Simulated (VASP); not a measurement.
Set up this calculation in VASP 6.6.1, as the native input.

```
Task                   : single point
Functional             : PBE
Potentials or basis    : VASP PAW PBE potentials, release 64 (Zr_sv, O)
Cutoff                 : 600 eV
k mesh                 : 8 × 8 × 8
Occupations            : gaussian, width 0.02 eV
Spin                   : no spin polarisation
Dipole correction      : no
Further INCAR settings : ALGO = Normal; EDIFF = 1e-06; NBANDS = 19
```

The structure of ZrO2 lies in POSCAR:

```
ZrO2
1.0
    0.0000000000      2.5579376047      2.5579376047
    2.5579376047      0.0000000000      2.5579376047
    2.5579376047      2.5579376047      0.0000000000
Zr O
1 2
Direct
    0.0000000000      0.0000000000      0.0000000000
    0.2500000000      0.2500000000      0.2500000000
    0.7500000000      0.7500000000      0.7500000000
```

These files were run (other wordings do the same):

INCAR

```
SYSTEM = ZrO2
ALGO = Normal ; EDIFF = 1E-6
ENCUT = 600 ; GGA = PE
GGA_COMPAT = .False. ; ISIF = 2
ISMEAR = 0 ; LASPH = .True.
LCHARG = .False. ; LREAL = .False.
LWAVE = .False. ; NBANDS = 19
NELM = 120 ; PREC = Accurate
SIGMA = 0.02
```

KPOINTS

```
k-points
0
Gamma
  8 8 8
  0 0 0
```

Potentials or basis: VASP PAW PBE potentials, release 64 (Zr_sv, O).

Launch:

```bash
$ cat potpaw_PBE.64/Zr_sv/POTCAR potpaw_PBE.64/O/POTCAR > POTCAR
$ mpirun -np 1 vasp_std > vasp.out
```

Results of the run:

- Pressure: 0.1 GPa
- Band gap on the k mesh: 3.31 eV (least direct gap 3.74 eV)

It took 46 s on 1 thread of AMD EPYC 7R43 64-Core Processor (Zen 3) (shared host), peak memory 0.14 GiB.
